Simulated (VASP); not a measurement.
Crystal: MnS.

```
Mn S
1.0
     0.00000    5.60000    5.60000
     2.80000    0.00000    2.80000
     2.80000    2.80000    0.00000
Mn S
2 2
Direct
  0.00000 0.00000 0.00000
  0.50000 0.00000 0.00000
  0.12500 0.25000 0.25000
  0.62500 0.25000 0.25000
```

Base run:

| Quantity | Value |
| --- | --- |
| Program | VASP 6.6.1 |
| Functional | PBE |
| Potentials or basis | VASP PAW PBE potentials, release 64 (Mn_pv, S) |
| Cutoff | 520 eV |
| k mesh | 4 × 8 × 8 |
| Occupations | fermi-dirac, width 0.05 eV |
| Spin | no spin polarisation |
| Hubbard terms | Mn d U = 4.0 eV |

Its results: band gap on the k mesh zero (bands 19 and 20 overlap by 1.32 eV); pressure -14.3 GPa.

The run is repeated on the same cell with these changes: hubbard terms from Mn d U = 4.0 eV to none. What comes out?

Band gap on the k mesh zero (bands 19 and 20 overlap by 0.85 eV); pressure -20.7 GPa.

Caveats: the cell stands under tension; the run has no spin polarisation; U without spin polarisation on a metal has little footing (at least some runs); semilocal functionals often make such compounds metallic where correlation or magnetic order opens a gap, which also shifts bond lengths (at least some runs).

Wall time of the runs with 4 atoms in the input: PBE single point, 51 s; PBE+U single point, 59 s. They ran on one MPI rank of AMD EPYC 9R45 (Zen 5). Launch command: `mpirun -np 1 vasp_std > vasp.out`. Each time covers all that its run computed. The hosts were shared, so the times are rough.
